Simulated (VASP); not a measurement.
Set up this calculation in VASP 6.6.1, as the native input.

```yaml
Task: single point
Functional: PBEsol
Dispersion: D3(BJ)
Potentials_or_basis: VASP PAW PBE potentials, release 64 (Ga_d, N)
Cutoff: 520 eV
k_mesh: 12 × 12 × 1
Occupations: gaussian, width 0.04 eV
Spin: no spin polarisation
Dipole_correction: yes
Further_INCAR_settings: ALGO = Normal; EDIFF = 1e-06; NBANDS = 16; NELMDL = -8
```

The structure of GaN lies in POSCAR:

```
GaN
1.0
    3.2095680750      0.0000000000      0.0000000000
   -1.6047840375      2.7795674882      0.0000000000
    0.0000000000      0.0000000000     21.5600000000
Ga N
1 1
Direct
    0.3333333333      0.6666666667      0.6592105612
    0.6666666667      0.3333333333      0.6602272405
```

One way to write it, as run:

INCAR

```
PREC     = Accurate       # precision mode
ENCUT    = 520            # plane-wave cutoff, eV
EDIFF    = 1E-6           # SCF threshold, eV
ISMEAR   = 0              # smearing method
SIGMA    = 0.04           # smearing width, eV
LREAL    = F              # projectors in reciprocal space
LASPH    = T              # aspherical terms in the spheres
NELM     = 120            # most SCF steps
ALGO     = Normal         # electronic algorithm
ISIF     = 2              # what is computed and relaxed
LWAVE    = F              # write WAVECAR
LCHARG   = T              # write CHGCAR
LDIPOL   = T            
IDIPOL   = 3            
DIPOL    = 0.5 0.5 0.660
GGA      = PS             # functional
IVDW     = 12             # dispersion correction
LELF     = T              # ELF
LVHAR    = T            
LVACPOTAV= T            
NBANDS   = 16             # bands
GGA_COMPAT= F            
NELMDL   = -8
```

KPOINTS

```
regular mesh
0
Gamma
  12 12 1
```

Potentials or basis: VASP PAW PBE potentials, release 64 (Ga_d, N).

Run with:

```bash
$ cat potpaw_PBE.64/Ga_d/POTCAR potpaw_PBE.64/N/POTCAR > POTCAR
$ mpirun -np 1 vasp_std > vasp.out
```

It gave:

The largest force is 0.087 eV/Å, the band gap on the k mesh is 2.18 eV (least direct gap 2.50 eV) and the dispersion energy per atom is -0.064 eV.

Caveat: the PAW data sets were made with another functional, which shifts forces and pressure a little.

It took 2.5 min on 1 thread of Intel Xeon 8481C, on a shared host, peak memory 0.3 GiB.
